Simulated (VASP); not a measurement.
# Ga2BAs3 (P3m1) in VASP: a series of runs

Ga2BAs3 is run at these levels: PBE, HSE06; tasks: single point.

Everything below comes from runs of VASP 6.6.1. Logs are shortened: lines on timing, memory, paths and dates and some standing lists are left out, and cuts for length are marked.

## 1. The cell of the first run

The structure is trigonal, space group P3m1 (No. 156). Conventional cell: a = 3.809 Å, b = 3.809 Å, c = 9.414 Å, α = 90.00°, β = 90.00°, γ = 120.00°. B (site symmetry 3m) has 4 As at 2.07 to 2.29 Å within 2.7 Å. Within 3.1 Å of Ga (site symmetry 3m) lie 4 As at 2.38 to 2.45 Å. Ga (site symmetry 3m) has 4 As at 2.38 to 2.43 Å within 3.1 Å. As (site symmetry 3m) has 3 B at 2.29 Å and 1 Ga at 2.45 Å within 3.0 Å. Within 3.1 Å of As (site symmetry 3m) lie 4 Ga at 2.38 to 2.43 Å. Within 2.7 Å of As (site symmetry 3m) lie 1 B at 2.07 Å and 3 Ga at 2.38 Å.

## 2. Single point, PBE

File INCAR:

```
SYSTEM = Ga2BAs3
PREC = Accurate
ENCUT = 560
EDIFF = 1E-6
ISMEAR = -1
SIGMA = 0.02
LREAL = .FALSE.
LASPH = .TRUE.
NELM = 120
ALGO = Normal
ISIF = 2
LWAVE = .FALSE.
LCHARG = .FALSE.
GGA = PE
NBANDS = 46
GGA_COMPAT = .FALSE.
```

File KPOINTS:

```
Automatic mesh
0
G
  12 12 4
  0 0 0
```

File POSCAR:

```
Ga2BAs3
1.0
    3.8089396349      0.0000000000      0.0000000000
   -1.9044698175      3.2986384853      0.0000000000
    0.0000000000      0.0000000000      9.4135273083
B Ga As
1 2 3
Direct
    0.0000000000      0.0000000000      0.0061213695
    0.6666666667      0.3333333333      0.6776312314
    0.3333333333      0.6666666667      0.3227224396
    0.6666666667      0.3333333333      0.9374376138
    0.3333333333      0.6666666667      0.5804118010
    0.0000000000      0.0000000000      0.2256755446
```

Potentials or basis: VASP PAW PBE potentials, release 64 (B, Ga_d, As_d).

Launch:

```console
$ cat potpaw_PBE.64/B/POTCAR potpaw_PBE.64/Ga_d/POTCAR potpaw_PBE.64/As_d/POTCAR > POTCAR
$ mpirun -np 1 vasp_std > vasp.out
```

OUTCAR:

```text
SYSTEM = Ga2BAs3
   PREC = Accurate
   ENCUT = 560
   EDIFF = 1E-6
   ISMEAR = -1
   LREAL = .FALSE.
   LASPH = .TRUE.
   NELM = 120
   ISIF = 2
   GGA = PE

 ion  position               nearest neighbor table
   1  0.000  0.000  0.006-   6 2.07   4 2.29   4 2.29   4 2.29
   2  0.667  0.333  0.678-   5 2.38   5 2.38   5 2.38   4 2.45
   3  0.333  0.667  0.323-   6 2.38   6 2.38   6 2.38   5 2.43
   4  0.667  0.333  0.937-   1 2.29   1 2.29   1 2.29   2 2.45
   5  0.333  0.667  0.580-   2 2.38   2 2.38   2 2.38   3 2.43
   6  0.000  0.000  0.226-   1 2.07   3 2.38   3 2.38   3 2.38

  LATTYP: Found a hexagonal cell.
 ALAT       =     3.8089396349
 C/A-ratio  =     2.4714299019

  Lattice vectors:

 A1 = (   3.8089396349,   0.0000000000,   0.0000000000)
 A2 = (  -1.9044698175,   3.2986384853,   0.0000000000)
 A3 = (   0.0000000000,   0.0000000000,   9.4135273083)

Analysis of symmetry for initial positions (statically):
=====================================================================
 Subroutine PRICEL returns:
 Original cell was already a primitive cell.

 Routine SETGRP: Setting up the symmetry group for a
 hexagonal supercell.

 Subroutine GETGRP returns: Found  6 space group operations
 (whereof  6 operations were pure point group operations)
 out of a pool of 24 trial point group operations.

The static configuration has the point symmetry C_3v.

Analysis of symmetry for dynamics (positions and initial velocities):
=====================================================================
 Subroutine PRICEL returns:
 Original cell was already a primitive cell.

 Routine SETGRP: Setting up the symmetry group for a
 hexagonal supercell.

 Subroutine GETGRP returns: Found  6 space group operations
 (whereof  6 operations were pure point group operations)
 out of a pool of 24 trial point group operations.

The dynamic configuration has the point symmetry C_3v.

 Subroutine INISYM returns: Found  6 space group operations
 (whereof  6 operations are pure point group operations),
 and found     1 'primitive' translations

----------------------------------------------------------------------------------------

                                     Primitive cell

  volume of cell :     118.2745

  direct lattice vectors                    reciprocal lattice vectors
     3.808939635  0.000000000  0.000000000     0.262540259  0.151577689  0.000000000
    -1.904469818  3.298638485  0.000000000     0.000000000  0.303155379  0.000000000
     0.000000000  0.000000000  9.413527308     0.000000000  0.000000000  0.106230106

  length of vectors
     3.808939635  3.808939635  9.413527308     0.303155379  0.303155379  0.106230106

  position of ions in fractional coordinates (direct lattice)
     0.000000000  0.000000000  0.006121370
     0.666666667  0.333333333  0.677631231
     0.333333333  0.666666667  0.322722440
     0.666666667  0.333333333  0.937437614
     0.333333333  0.666666667  0.580411801
     0.000000000  0.000000000  0.225675545

  ion indices of the primitive-cell ions
   primitive index   ion index
                 1           1
                 2           2
                 3           3
                 4           4
                 5           5
                 6           6

----------------------------------------------------------------------------------------

 KPOINTS: Automatic mesh

Automatic generation of k-mesh.
 Grid dimensions read from file:
 generate k-points for:   12   12    4

 Generating k-lattice:

  Cartesian coordinates                     Fractional coordinates (reciprocal lattice)
     0.021878355  0.012631474  0.000000000     0.083333333  0.000000000  0.000000000
     0.000000000  0.025262948  0.000000000     0.000000000  0.083333333  0.000000000
     0.000000000  0.000000000  0.026557526     0.000000000  0.000000000  0.250000000

  Length of vectors
     0.025262948  0.025262948  0.026557526

  Shift w.r.t. Gamma in fractional coordinates (k-lattice)
     0.000000000  0.000000000  0.000000000

 Subroutine IBZKPT returns following result:
 ===========================================

 Found     69 irreducible k-points:

 Following reciprocal coordinates:
            Coordinates               Weight
  0.000000  0.000000  0.000000      1.000000
  0.083333  0.000000  0.000000      6.000000
  0.166667  0.000000  0.000000      6.000000
  0.250000 -0.000000  0.000000      6.000000
  0.333333 -0.000000  0.000000      6.000000
  0.416667 -0.000000  0.000000      6.000000
[... 16 lines left out ...]
  0.166667  0.000000  0.250000      6.000000
  0.000000  0.166667  0.250000      6.000000
 [... further k-points ...]
   k-points           NKPTS =     69   k-points in BZ     NKDIM =     69   number of bands    NBANDS=     46
   number of dos      NEDOS =    301   number of ions     NIONS =      6
   total plane-waves  NPLWV =  72000
   dimension x,y,z NGX =    30 NGY =   30 NGZ =   80
   dimension x,y,z NGXF=    60 NGYF=   60 NGZF=  160
   ions per type =               1   2   3
   NGX,Y,Z   is equivalent  to a cutoff of  13.09, 13.09, 14.13 a.u.
   NGXF,Y,Z  is equivalent  to a cutoff of  26.19, 26.19, 28.26 a.u.
 SYSTEM =  Ga2BAs3
   PREC   = accura    normal or accurate (medium, high low for compatibility)
   ISTART =      0    job   : 0-new  1-cont  2-samecut
   ICHARG =      2    charge: 1-file 2-atom 10-const
   ISPIN  =      1    spin polarized calculation?
   LNONCOLLINEAR =      F non collinear calculations
   LSORBIT =      F    spin-orbit coupling
   LASPH  =      T    aspherical Exc in radial PAW
   ENCUT  =  560.0 eV  41.16 Ry    6.42 a.u.   7.35  7.35 18.16*2*pi/ulx,y,z
   NELM   =    120;   NELMIN=  2; NELMDL= -5     # of ELM steps
   EDIFF  = 0.1E-05   stopping-criterion for ELM
   LREAL  =      F    real-space projection
   EDIFFG = 0.1E-04   stopping-criterion for IOM
   NSW    =      0    number of steps for IOM
   IBRION =     -1    ionic relax: 0-MD 1-quasi-New 2-CG
   NFREE  =      0    steps in history (QN), initial steepest desc. (CG)
   ISIF   =      2    stress and relaxation
   ISYM   =      2    0-nonsym 1-usesym 2-fastsym
   POTIM  = 0.5000    time-step for ionic-motion
   TEBEG  =    0.0;   TEEND  =   0.0 temperature during run
   PSTRESS=    0.0 pullay stress
   NELECT =      74.0000    total number of electrons
   NUPDOWN=      -1.0000    fix difference up-down
   EMIN   =  10.00;   EMAX   =-10.00  energy-range for DOS
   EFERMI =   0.00;   METHOD = LEGACY
   ISMEAR =    -1;   SIGMA  =   0.02  broadening in eV -4-tet -1-fermi 0-gaus
   EFERMI_NEDOS =   21; number of points for ismear=-14 and -15
   IALGO  =     38    algorithm
   IMIX   =      4    mixing-type and parameters
     AMIX     =   0.40;   BMIX     =  1.00
     AMIX_MAG =   1.60;   BMIX_MAG =  1.00
  volume/ion in A,a.u.               =      19.71       133.03
  Fermi-wavevector in a.u.,A,eV,Ry     =   1.400194  2.645984 26.674826  1.960544
  Thomas-Fermi vector in A             =   2.523179
   LORBIT       =      0    0 simple, 1 ext, 2 COOP (PROOUT), +10 PAW based schemes
   GGA     = PE    functional components
   LHFCALC =     F    Hartree Fock is set to
   AEXX    =    0.0000 exact exchange contribution
   IVDW    =     0    specifies the selected vdW correction
   LEPSILON=     F    determine dielectric tensor
   LRPA    =     F    only Hartree local field effects (RPA)
 non-spin polarized calculation
  energy-cutoff  :      560.00
  volume of cell :      118.27
 maximum number of plane-waves:      3607
 NGX is ok and might be reduce to    30
   NGX = 15   NGY = 15   NGZ = 37

 number of electron      73.9999998 magnetization

 Free energy of the ion-electron system (eV)
  ---------------------------------------------------
  ext. energy  EPLUGINS =         0.00000000
  ---------------------------------------------------
  free energy    TOTEN  =       -26.85751519 eV

  energy without entropy =      -26.85747448  energy(sigma->0) =      -26.85749484

 E-fermi :   3.8800     XC(G=0): -10.2134

 val. band max:        3.8137095801   @ k =   0.0000   0.0000   0.0000
 cond. band min:       3.9322998448   @ k =   0.0000   0.0000   0.0000
 fundamental gap:      0.1185902647
 Fermi energy:         3.8800083794

 k-point     1 :       0.0000    0.0000    0.0000
  band No.  band energies     occupation
      1     -32.2524      2.00000
      2     -32.2524      2.00000
      3     -32.2418      2.00000
      4     -32.2368      2.00000
      5     -32.2368      2.00000
      6     -31.6986      2.00000
[... 38 lines left out ...]
     45       8.1405      0.00000
     46       8.7443      0.00000

 k-point     2 :       0.0833    0.0000    0.0000
  band No.  band energies     occupation
      1     -32.2524      2.00000
      2     -32.2522      2.00000
      3     -32.2417      2.00000
      4     -32.2369      2.00000
      5     -32.2368      2.00000
      6     -31.6985      2.00000
[... 38 lines left out ...]
     45       8.3361      0.00000
     46       8.6332      0.00000

 k-point     3 :       0.1667    0.0000    0.0000
  band No.  band energies     occupation
      1     -32.2524      2.00000
      2     -32.2517      2.00000
      3     -32.2414      2.00000
      4     -32.2370      2.00000
      5     -32.2368      2.00000
      6     -31.6982      2.00000
[... 38 lines left out ...]
     45       8.8586      0.00000
     46       8.8595      0.00000

 k-point     4 :       0.2500   -0.0000    0.0000
  band No.  band energies     occupation
      1     -32.2524      2.00000
      2     -32.2511      2.00000
      3     -32.2410      2.00000
      4     -32.2372      2.00000
      5     -32.2369      2.00000
      6     -31.6979      2.00000
[... 920 lines left out ...]
     45       8.3969      0.00000
     46       8.4587      0.00000

 k-point    23 :       0.1667    0.0000    0.2500
  band No.  band energies     occupation
      1     -32.2524      2.00000
      2     -32.2517      2.00000
      3     -32.2414      2.00000
      4     -32.2370      2.00000
      5     -32.2368      2.00000
      6     -31.6982      2.00000
[... 38 lines left out ...]
     45       8.8973      0.00000
     46       8.9390      0.00000

 k-point    24 :       0.0000    0.1667    0.2500
  band No.  band energies     occupation
      1     -32.2524      2.00000
      2     -32.2517      2.00000
      3     -32.2414      2.00000
      4     -32.2370      2.00000
      5     -32.2368      2.00000
      6     -31.6982      2.00000
[... 38 lines left out ...]
     45       8.9616      0.00000
     46       9.0009      0.00000

 [... further k-points ...]

------------------------ aborting loop because EDIFF is reached ----------------------------------------

  FORCE on cell =-STRESS in cart. coord.  units (eV):
  Direction    XX          YY          ZZ          XY          YZ          ZX
  --------------------------------------------------------------------------------------
  -------------------------------------------------------------------------------------
  Total        1.8860505      1.8860505      2.0888858     -0.0000000     -0.0000000      0.0000000
  in kB       25.5489288     25.5489288     28.2965890     -0.0000000     -0.0000000      0.0000000
  external PRESSURE =      26.4648155 kB  Pullay stress =       0.0000000 kB

 VOLUME and BASIS-vectors are now :
 -----------------------------------------------------------------------------
  energy-cutoff  :      560.00
  volume of cell :      118.27
      direct lattice vectors                 reciprocal lattice vectors
     3.808939635  0.000000000  0.000000000     0.262540259  0.151577689  0.000000000
    -1.904469818  3.298638485  0.000000000     0.000000000  0.303155379  0.000000000
     0.000000000  0.000000000  9.413527308     0.000000000  0.000000000  0.106230106

 POSITION                                       TOTAL-FORCE (eV/Angst)
 -----------------------------------------------------------------------------------
      0.00000      0.00000      0.05762        -0.000000     -0.000000     -0.068488
      1.90447      1.09955      6.37890        -0.000000      0.000000      0.060101
     -0.00000      2.19909      3.03796         0.000000      0.000000      0.052681
      1.90447      1.09955      8.82459         0.000000      0.000000      0.183783
     -0.00000      2.19909      5.46372        -0.000000      0.000000     -0.051575
      0.00000      0.00000      2.12440         0.000000     -0.000000     -0.176502
 -----------------------------------------------------------------------------------
    total drift:                               -0.000002     -0.000001     -0.000043

  FREE ENERGIE OF THE ION-ELECTRON SYSTEM (eV)
  ---------------------------------------------------
  free  energy   TOTEN  =       -26.8575151928 eV

  energy  without entropy=      -26.8574744789  energy(sigma->0) =      -26.85749484
```

Wall time 4.9 min (1 thread of Intel Xeon 6975P-C (Granite Rapids), shared host); peak memory 0.49 GiB.

What came out:

| Property | Result |
| --- | --- |
| Free energy | -26.8575 eV |
| Pressure | 2.6 GPa |
| Largest force | 0.184 eV/Å |
| Band gap on the k mesh | 0.12 eV |

Forces on the atoms (eV/Å):
```
B    0.000  0.000 -0.068
Ga   0.000  0.000  0.060
Ga   0.000  0.000  0.053
As   0.000  0.000  0.184
As   0.000  0.000 -0.052
As   0.000  0.000 -0.177
```

Stress tensor (GPa, compression positive):
```
2.55 0.00 0.00
0.00 2.55 0.00
0.00 0.00 2.83
```

Levels at points of the mesh, in eV from the valence-band top:
```
           k point  band 35  band 36  band 37  band 38  band 39  band 40
(0.00, 0.00, 0.00)    -0.59     0.00     0.00     0.12     1.37     2.00
(0.50, 0.00, 0.00)    -3.11    -2.11    -1.77     0.87     1.14     2.10
(0.00, 0.00, 0.50)    -0.58    -0.31    -0.31     0.22     1.98     2.47
(0.50, 0.00, 0.50)    -2.50    -1.74    -1.38     0.69     1.26     2.00
```

Caveat: semilocal functionals underestimate gaps, and a narrow one can read as zero.

## 3. Single point, HSE06

POSCAR is that of step 2.

File INCAR.step1:

```
  ALGO = Normal
  EDIFF = 1E-5
  ENCUT = 520
  GGA = PE
  ISIF = 2
  ISMEAR = -1
  KPAR = 2
  LASPH = True
  LCHARG = False
  LREAL = False
  LWAVE = True
  NBANDS = 31
  NELM = 60
  PREC = Accurate
  SIGMA = 0.02
```

File INCAR.step2:

```
  ALGO = Normal
  EDIFF = 1E-6
  ENCUT = 520
  GGA = PE
  HFSCREEN = 0.2079
  ISIF = 2
  ISMEAR = -1
  ISTART = 1
  KPAR = 2
  LASPH = True
  LCHARG = False
  LHFCALC = True
  LREAL = False
  LWAVE = False
  NBANDS = 31
  NELM = 60
  PREC = Accurate
  PRECFOCK = Fast
  SIGMA = 0.02
```

File KPOINTS:

```
k-points
0
Gamma
  6 6 2
```

Potentials or basis: VASP PAW PBE potentials, release 64 (B, Ga_d, As).

Launch:

```console
$ cat potpaw_PBE.64/B/POTCAR potpaw_PBE.64/Ga_d/POTCAR potpaw_PBE.64/As/POTCAR > POTCAR
$ cp INCAR.step1 INCAR
$ mpirun -np 2 vasp_std > vasp.out
$ cp INCAR.step2 INCAR
$ mpirun -np 2 vasp_std > vasp.out
```

It took 24 min on 2 MPI ranks of Intel Xeon Platinum 8488C (Sapphire Rapids), shared host; peak memory 0.38 GiB.

The run converged. Its results:

```yaml
Free_energy: -31.7450 eV
Pressure: 0.0 GPa
Largest_force: 0.129 eV/Å
Band_gap_on_the_k_mesh: 0.78 eV
```

Forces on the atoms (eV/Å):
```
B    0.000  0.000 -0.054
Ga   0.000  0.000  0.016
Ga   0.000  0.000 -0.023
As   0.000  0.000  0.129
As   0.000  0.000 -0.001
As   0.000  0.000 -0.067
```

Levels at points of the mesh, in eV from the valence-band top:
| k point | band 18 | band 19 | band 20 | band 21 | band 22 | band 23 | band 24 | band 25 | band 26 | band 27 |
| --- | --- | --- | --- | --- | --- | --- | --- | --- | --- | --- |
| (0.00, 0.00, 0.00) | -0.90 | -0.90 | -0.60 | 0.00 | 0.00 | 0.78 | 2.30 | 2.81 | 3.60 | 3.60 |
| (0.50, 0.00, 0.00) | -3.86 | -3.50 | -3.32 | -2.29 | -1.91 | 1.51 | 1.77 | 2.82 | 3.30 | 4.71 |
| (0.00, 0.00, 0.50) | -2.18 | -0.63 | -0.63 | -0.32 | -0.32 | 0.89 | 2.82 | 3.34 | 3.84 | 3.84 |
| (0.50, 0.00, 0.50) | -4.38 | -3.78 | -2.72 | -1.87 | -1.48 | 1.39 | 1.97 | 2.64 | 3.61 | 4.02 |

Caveat: the PAW data sets were made with another functional, which shifts forces and pressure a little.
